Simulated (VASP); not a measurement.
# Si3N4 (P6_3/m) in VASP: a series of runs

Si3N4 is run at these levels: PBE, r2SCAN; tasks: electric field gradients.

Program: VASP 6.6.1. These are calculated values, not measurements. Logs are shortened: lines on timing, memory, paths and dates and some standing lists are left out, and cuts for length are marked.

## Step 1: The cell of the first run

The structure is hexagonal, space group P6_3/m (No. 176). Conventional cell: a = 7.558 Å, b = 7.558 Å, c = 2.885 Å, α = 90.00°, β = 90.00°, γ = 120.00°. Si (site symmetry m) has 4 N at 1.72 to 1.73 Å within 2.3 Å. N (site symmetry m) has 3 Si at 1.72 to 1.73 Å within 2.3 Å. Within 2.3 Å of N (site symmetry -6) lie 3 Si at 1.72 Å.

## Step 2: Electric field gradients, PBE

File INCAR:

```
PREC = Accurate ; ENCUT = 520
EDIFF = 1E-8 ; ISMEAR = -1
SIGMA = 0.02 ; LREAL = False
LASPH = True ; NELM = 80
ALGO = Normal ; ISIF = 2
LWAVE = False ; LCHARG = False
GGA = PE ; LEFG = True
NBANDS = 45
```

File KPOINTS:

```
regular mesh
0
Gamma
  4 4 10
```

File POSCAR:

```
Si3N4
1.0
    7.5585000000      0.0000000000      0.0000000000
   -3.7792500000      6.5458530145      0.0000000000
    0.0000000000      0.0000000000      2.8855000000
Si N
6 8
Direct
    0.1739000000      0.7675000000      0.2500000000
    0.4064000000      0.1739000000      0.7500000000
    0.2325000000      0.4064000000      0.2500000000
    0.8261000000      0.2325000000      0.7500000000
    0.5936000000      0.8261000000      0.2500000000
    0.7675000000      0.5936000000      0.7500000000
    0.3302000000      0.0296000000      0.2500000000
    0.3006000000      0.3302000000      0.7500000000
    0.9704000000      0.3006000000      0.2500000000
    0.6698000000      0.9704000000      0.7500000000
    0.6994000000      0.6698000000      0.2500000000
    0.0296000000      0.6994000000      0.7500000000
    0.3333333333      0.6666666667      0.2500000000
    0.6666666667      0.3333333333      0.7500000000
```

Potentials or basis: VASP PAW PBE potentials, release 64 (Si, N).

On the command line:

```console
> cat potpaw_PBE.64/Si/POTCAR potpaw_PBE.64/N/POTCAR > POTCAR
> mpirun -np 1 vasp_std > vasp.out
```

OUTCAR:

```text
PREC = Accurate
   ENCUT = 520
   EDIFF = 1E-8
   ISMEAR = -1
   LREAL = False
   LASPH = True
   NELM = 80
   ISIF = 2
   GGA = PE

 ion  position               nearest neighbor table
   1  0.174  0.767  0.250-  13 1.72  12 1.72  12 1.72   7 1.73   3 2.98   5 2.98   2 3.03   2 3.03
                             6 3.03   6 3.03
   2  0.406  0.174  0.750-  14 1.72   7 1.72   7 1.72   8 1.73   6 2.98   4 2.98   1 3.03   1 3.03
                             3 3.03   3 3.03
   3  0.233  0.406  0.250-  13 1.72   8 1.72   8 1.72   9 1.73   5 2.98   1 2.98   2 3.03   2 3.03
                             4 3.03   4 3.03
   4  0.826  0.233  0.750-  14 1.72   9 1.72   9 1.72  10 1.73   6 2.98   2 2.98   5 3.03   5 3.03
                             3 3.03   3 3.03
   5  0.594  0.826  0.250-  13 1.72  10 1.72  10 1.72  11 1.73   3 2.98   1 2.98   4 3.03   4 3.03
                             6 3.03   6 3.03
   6  0.767  0.594  0.750-  14 1.72  11 1.72  11 1.72  12 1.73   2 2.98   4 2.98   5 3.03   5 3.03
                             1 3.03   1 3.03
   7  0.330  0.030  0.250-   2 1.72   2 1.72   1 1.73
   8  0.301  0.330  0.750-   3 1.72   3 1.72   2 1.73
   9  0.970  0.301  0.250-   4 1.72   4 1.72   3 1.73
  10  0.670  0.970  0.750-   5 1.72   5 1.72   4 1.73
  11  0.699  0.670  0.250-   6 1.72   6 1.72   5 1.73
  12  0.030  0.699  0.750-   1 1.72   1 1.72   6 1.73
  13  0.333  0.667  0.250-   1 1.72   5 1.72   3 1.72
  14  0.667  0.333  0.750-   4 1.72   2 1.72   6 1.72

  LATTYP: Found a hexagonal cell.
 ALAT       =     7.5585000000
 C/A-ratio  =     0.3817556393

  Lattice vectors:

 A1 = (   7.5585000000,   0.0000000000,   0.0000000000)
 A2 = (  -3.7792500000,   6.5458530145,   0.0000000000)
 A3 = (   0.0000000000,   0.0000000000,   2.8855000000)

Analysis of symmetry for initial positions (statically):
=====================================================================
 Subroutine PRICEL returns:
 Original cell was already a primitive cell.

 Routine SETGRP: Setting up the symmetry group for a
 hexagonal supercell.

 Subroutine GETGRP returns: Found 12 space group operations
 (whereof  6 operations were pure point group operations)
 out of a pool of 24 trial point group operations.

The static configuration has the point symmetry S_6 .
 The point group associated with its full space group is C_6h.

Analysis of symmetry for dynamics (positions and initial velocities):
=====================================================================
 Subroutine PRICEL returns:
 Original cell was already a primitive cell.

 Routine SETGRP: Setting up the symmetry group for a
 hexagonal supercell.
[... 1335 lines left out ...]
      0.22146      2.66023      0.72137         0.017833     -0.037877      0.000000
      5.36540      1.52191      2.16412         0.041719     -0.003495     -0.000000
      1.36469      5.40753      0.72137         0.023886      0.034383     -0.000000
      3.55779      3.88562      2.16412        -0.017833      0.037877     -0.000000
      2.38395      0.19376      0.72137        -0.029819     -0.047088      0.000000
      1.02418      2.16144      2.16412         0.025870     -0.049368     -0.000000
      6.19873      1.96768      0.72137         0.055689     -0.002280     -0.000000
      1.39530      6.35210      2.16412         0.029819      0.047088     -0.000000
      2.75507      4.38441      0.72137        -0.025870      0.049368      0.000000
     -2.41948      4.57817      2.16412        -0.055689      0.002280     -0.000000
     -0.00000      4.36390      0.72137        -0.000000     -0.000000      0.000000
      3.77925      2.18195      2.16412         0.000000     -0.000000     -0.000000
 -----------------------------------------------------------------------------------
    total drift:                               -0.000000      0.000000     -0.000000

  FREE ENERGIE OF THE ION-ELECTRON SYSTEM (eV)
  ---------------------------------------------------
  free  energy   TOTEN  =      -114.3549510690 eV

  energy  without entropy=     -114.3549510690  energy(sigma->0) =     -114.35495107

 Electric field gradients (V/A^2)
---------------------------------------------------------------------
 ion       V_xx      V_yy      V_zz      V_xy      V_xz      V_yz
---------------------------------------------------------------------
   1      -3.983     7.965    -3.981     5.381    -0.000     0.000
   2       0.318     3.664    -3.981    -7.864     0.000    -0.000
   3       9.638    -5.656    -3.981     2.483    -0.000     0.000
   4      -3.983     7.965    -3.981     5.381     0.000    -0.000
   5       0.318     3.664    -3.981    -7.864    -0.000     0.000
   6       9.638    -5.656    -3.981     2.483     0.000    -0.000
   7     -44.590    20.287    24.302     2.132     0.000     0.000
   8       2.222   -26.524    24.302   -29.161    -0.000    -0.000
   9       5.916   -30.218    24.302    27.026    -0.000    -0.000
  10     -44.590    20.287    24.302     2.132     0.000    -0.000
  11       2.222   -26.524    24.302   -29.161    -0.000     0.000
  12       5.916   -30.218    24.302    27.026    -0.000    -0.000
  13      21.984    21.984   -43.968    -0.000    -0.000     0.000
  14      21.984    21.984   -43.968    -0.000     0.000    -0.000
---------------------------------------------------------------------

 Electric field gradients after diagonalization (V/A^2)
 (convention: |V_zz| > |V_xx| > |V_yy|)
----------------------------------------------------------------------
 ion       V_xx      V_yy      V_zz     asymmetry (V_yy - V_xx)/ V_zz
----------------------------------------------------------------------
   1      -6.050    -3.981    10.031       0.206
   2      -6.050    -3.981    10.031       0.206
   3      -6.050    -3.981    10.031       0.206
   4      -6.050    -3.981    10.031       0.206
   5      -6.050    -3.981    10.031       0.206
   6      -6.050    -3.981    10.031       0.206
   7      24.302    20.357   -44.660       0.088
   8      24.302    20.359   -44.661       0.088
   9      24.302    20.358   -44.660       0.088
  10      24.302    20.357   -44.660       0.088
  11      24.302    20.359   -44.661       0.088
  12      24.302    20.358   -44.660       0.088
  13      21.984    21.984   -43.968       0.000
  14      21.984    21.984   -43.968       0.000
----------------------------------------------------------------------

           NMR quadrupolar parameters

 Cq : quadrupolar parameter    Cq=e*Q*V_zz/h
 eta: asymmetry parameters     (V_yy - V_xx)/ V_zz
 Q  : nuclear electric quadrupole moment in mb (millibarn)
----------------------------------------------------------------------
 ion       Cq(MHz)       eta       Q (mb)
----------------------------------------------------------------------
   1       0.024       0.206       1.000
   2       0.024       0.206       1.000
   3       0.024       0.206       1.000
   4       0.024       0.206       1.000
   5       0.024       0.206       1.000
   6       0.024       0.206       1.000
   7      -0.108       0.088       1.000
   8      -0.108       0.088       1.000
   9      -0.108       0.088       1.000
  10      -0.108       0.088       1.000
  11      -0.108       0.088       1.000
  12      -0.108       0.088       1.000
  13      -0.106       0.000       1.000
  14      -0.106       0.000       1.000
----------------------------------------------------------------------
```

It took 4.6 min on 1 thread of Intel Xeon Platinum 8488C (Sapphire Rapids), shared host; peak memory 0.32 GiB.

What came out:

```
Free energy                             : -114.3550 eV
Pressure                                : 10.4 GPa
Largest force                           : 0.056 eV/Å
Band gap on the k mesh                  : 4.42 eV (least direct gap 4.62 eV)
Largest electric field gradient by atom : Si +10.0; N -44.7, -44.0 (each value once) V/Å²
```

Forces on the atoms (eV/Å):
```
Si  -0.042  0.003  0.000
Si  -0.024 -0.034  0.000
Si   0.018 -0.038  0.000
Si   0.042 -0.003  0.000
Si   0.024  0.034  0.000
Si  -0.018  0.038  0.000
N   -0.030 -0.047  0.000
N    0.026 -0.049  0.000
N    0.056 -0.002  0.000
N    0.030  0.047  0.000
N   -0.026  0.049  0.000
N   -0.056  0.002  0.000
N    0.000  0.000  0.000
N    0.000  0.000  0.000
```

Stress tensor (GPa, compression positive):
```
10.20  0.00  0.00
 0.00 10.20  0.00
 0.00  0.00 10.91
```

Levels at points of the mesh, in eV from the valence-band top:
```
           k point  band 29  band 30  band 31  band 32  band 33  band 34  band 35  band 36
(0.00, 0.00, 0.00)    -1.31    -0.47    -0.38    -0.20     4.42     4.91     5.04     5.04
(0.50, 0.00, 0.00)    -1.38    -0.78    -0.33    -0.26     4.75     4.84     4.99     5.43
(0.00, 0.00, 0.50)    -1.65    -1.65    -1.38    -1.38     4.78     4.78     4.78     4.78
(0.50, 0.00, 0.50)    -1.53    -1.53    -1.08    -1.08     4.88     4.88     5.94     5.94
```

Electric field gradients, principal values (V/Å²):
| atom | least | middle | greatest (by size) |
| --- | --- | --- | --- |
| 1 Si | -3.981 | -6.050 | 10.031 |
| 2 Si | -3.981 | -6.050 | 10.031 |
| 3 Si | -3.981 | -6.050 | 10.031 |
| 4 Si | -3.981 | -6.050 | 10.031 |
| 5 Si | -3.981 | -6.050 | 10.031 |
| 6 Si | -3.981 | -6.050 | 10.031 |
| 7 N | 20.357 | 24.302 | -44.660 |
| 8 N | 20.359 | 24.302 | -44.661 |
| 9 N | 20.358 | 24.302 | -44.660 |
| 10 N | 20.357 | 24.302 | -44.660 |
| 11 N | 20.359 | 24.302 | -44.661 |
| 12 N | 20.358 | 24.302 | -44.660 |
| 13 N | 21.984 | 21.984 | -43.968 |
| 14 N | 21.984 | 21.984 | -43.968 |

Caveat: the cell stands under pressure; without QUAD_EFG the Cq values of the log hold for a quadrupole moment of 1 mb, not for the nuclei.

## Step 3: Electric field gradients, r2SCAN

File POSCAR:

```
Si3N4
1.0
    7.5585000000      0.0000000000      0.0000000000
   -3.7792500000      6.5458530145      0.0000000000
    0.0000000000      0.0000000000      2.8855000000
Si N
6 8
Direct
    0.1726811539      0.7663856713      0.2500000000
    0.4062954826      0.1726811539      0.7500000000
    0.2336143287      0.4062954826      0.2500000000
    0.8273188461      0.2336143287      0.7500000000
    0.5937045174      0.8273188461      0.2500000000
    0.7663856713      0.5937045174      0.7500000000
    0.3294098347      0.0283722697      0.2500000000
    0.3010375650      0.3294098347      0.7500000000
    0.9716277303      0.3010375650      0.2500000000
    0.6705901653      0.9716277303      0.7500000000
    0.6989624350      0.6705901653      0.2500000000
    0.0283722697      0.6989624350      0.7500000000
    0.3333333333      0.6666666667      0.2500000000
    0.6666666667      0.3333333333      0.7500000000
```

File INCAR.step1:

```
SYSTEM = Si3N4
ALGO = Normal ; EDIFF = 1E-4
ENCUT = 520 ; GGA = PE
ISMEAR = -1 ; LASPH = .TRUE.
LCHARG = .FALSE. ; LREAL = .FALSE.
LWAVE = .TRUE. ; NBANDS = 45
NELM = 60 ; PREC = Accurate
SIGMA = 0.02
```

File INCAR.step2:

```
SYSTEM = Si3N4
ALGO = Normal ; EDIFF = 1E-8
ENCUT = 520 ; ISIF = 2
ISMEAR = -1 ; ISTART = 1
LASPH = .TRUE. ; LCHARG = .FALSE.
LEFG = .TRUE. ; LMIXTAU = .TRUE.
LREAL = .FALSE. ; LWAVE = .FALSE.
METAGGA = R2SCAN ; NBANDS = 45
NELM = 60 ; PREC = Accurate
SIGMA = 0.02
```

File KPOINTS:

```
k-points
0
G
  4 4 10
  0 0 0
```

Potentials or basis: VASP PAW PBE potentials, release 64 (Si, N).

On the command line:

```console
> cat potpaw_PBE.64/Si/POTCAR potpaw_PBE.64/N/POTCAR > POTCAR
> cp INCAR.step1 INCAR
> mpirun -np 1 vasp_std > vasp.out
> cp INCAR.step2 INCAR
> mpirun -np 1 vasp_std > vasp.out
```

OUTCAR:

```text
SYSTEM = Si3N4
   EDIFF = 1E-8
   ENCUT = 520
   ISIF = 2
   ISMEAR = -1
   ISTART = 1
   LASPH = .TRUE.
   LREAL = .FALSE.
   METAGGA = R2SCAN
   NELM = 60
   PREC = Accurate

 ion  position               nearest neighbor table
   1  0.173  0.766  0.250-  13 1.72  12 1.72  12 1.72   7 1.73   3 2.98   5 2.98   2 3.03   2 3.03
                             6 3.03   6 3.03
   2  0.406  0.173  0.750-  14 1.72   7 1.72   7 1.72   8 1.73   6 2.98   4 2.98   1 3.03   1 3.03
                             3 3.03   3 3.03
   3  0.234  0.406  0.250-  13 1.72   8 1.72   8 1.72   9 1.73   5 2.98   1 2.98   2 3.03   2 3.03
                             4 3.03   4 3.03
   4  0.827  0.234  0.750-  14 1.72   9 1.72   9 1.72  10 1.73   6 2.98   2 2.98   5 3.03   5 3.03
                             3 3.03   3 3.03
   5  0.594  0.827  0.250-  13 1.72  10 1.72  10 1.72  11 1.73   3 2.98   1 2.98   4 3.03   4 3.03
                             6 3.03   6 3.03
   6  0.766  0.594  0.750-  14 1.72  11 1.72  11 1.72  12 1.73   2 2.98   4 2.98   5 3.03   5 3.03
                             1 3.03   1 3.03
[... 1427 lines left out ...]
   6      -5.776    -4.340    10.117       0.142
   7      24.417    19.591   -44.008       0.110
   8      24.416    19.593   -44.010       0.110
   9      24.416    19.591   -44.008       0.110
  10      24.417    19.591   -44.008       0.110
  11      24.416    19.593   -44.010       0.110
  12      24.416    19.591   -44.008       0.110
  13      22.092    22.091   -44.183       0.000
  14      22.092    22.091   -44.183       0.000
----------------------------------------------------------------------

           NMR quadrupolar parameters

 Cq : quadrupolar parameter    Cq=e*Q*V_zz/h
 eta: asymmetry parameters     (V_yy - V_xx)/ V_zz
 Q  : nuclear electric quadrupole moment in mb (millibarn)
----------------------------------------------------------------------
 ion       Cq(MHz)       eta       Q (mb)
----------------------------------------------------------------------
   1       0.024       0.142       1.000
   2       0.024       0.142       1.000
   3       0.024       0.142       1.000
   4       0.024       0.142       1.000
   5       0.024       0.142       1.000
   6       0.024       0.142       1.000
   7      -0.106       0.110       1.000
   8      -0.106       0.110       1.000
   9      -0.106       0.110       1.000
  10      -0.106       0.110       1.000
  11      -0.106       0.110       1.000
  12      -0.106       0.110       1.000
  13      -0.107       0.000       1.000
  14      -0.107       0.000       1.000
----------------------------------------------------------------------
```

OUTCAR.step1:

```text
SYSTEM = Si3N4
   EDIFF = 1E-4
   ENCUT = 520
   GGA = PE
   ISMEAR = -1
   LASPH = .TRUE.
[... 1402 lines left out ...]
     -2.42710      4.57531      2.16412         0.006398      0.003714      0.000000
     -0.00000      4.36390      0.72137         0.000000     -0.000000      0.000000
      3.77925      2.18195      2.16412         0.000000     -0.000000      0.000000
 -----------------------------------------------------------------------------------
    total drift:                                0.000000     -0.000000      0.000000

  FREE ENERGIE OF THE ION-ELECTRON SYSTEM (eV)
  ---------------------------------------------------
  free  energy   TOTEN  =      -114.3566846440 eV

  energy  without entropy=     -114.3566846440  energy(sigma->0) =     -114.35668464
```

Run time: 14 min. Hardware: 1 thread of Intel Xeon Platinum 8488C (Sapphire Rapids), shared host; peak memory 0.34 GiB.

What came out:

```yaml
Free_energy: -144.1159 eV
Pressure: 4.7 GPa
Largest_force: 0.052 eV/Å
Band_gap_on_the_k_mesh: 5.09 eV (least direct gap 5.28 eV)
Largest_electric_field_gradient_by_atom: Si +10.1; N -44.0, -44.2 (each value once) V/Å²
```

Forces in eV/Å, atoms in the order of the input:
```
Si   0.013  0.048  0.000
Si  -0.035  0.035  0.000
Si  -0.048 -0.013  0.000
Si  -0.013 -0.048  0.000
Si   0.035 -0.035  0.000
Si   0.048  0.013  0.000
N    0.010  0.051  0.000
N   -0.039  0.034  0.000
N   -0.049 -0.017  0.000
N   -0.010 -0.051  0.000
N    0.039 -0.034  0.000
N    0.049  0.017  0.000
N    0.000  0.000  0.000
N    0.000  0.000  0.000
```

Electric field gradients, principal values (V/Å²):
```
atom   least  middle  greatest (by size)
1 Si  -4.340  -5.776              10.117
2 Si  -4.340  -5.776              10.116
3 Si  -4.340  -5.776              10.117
4 Si  -4.340  -5.776              10.117
5 Si  -4.340  -5.776              10.116
6 Si  -4.340  -5.776              10.117
 7 N  19.591  24.417             -44.008
 8 N  19.593  24.416             -44.010
 9 N  19.591  24.416             -44.008
10 N  19.591  24.417             -44.008
11 N  19.593  24.416             -44.010
12 N  19.591  24.416             -44.008
13 N  22.091  22.092             -44.183
14 N  22.091  22.092             -44.183
```

Caveat: the cell stands under pressure; without QUAD_EFG the Cq values of the log hold for a quadrupole moment of 1 mb, not for the nuclei; the PAW data sets were made with another functional, which shifts forces and pressure a little. A k mesh can miss the band edges.
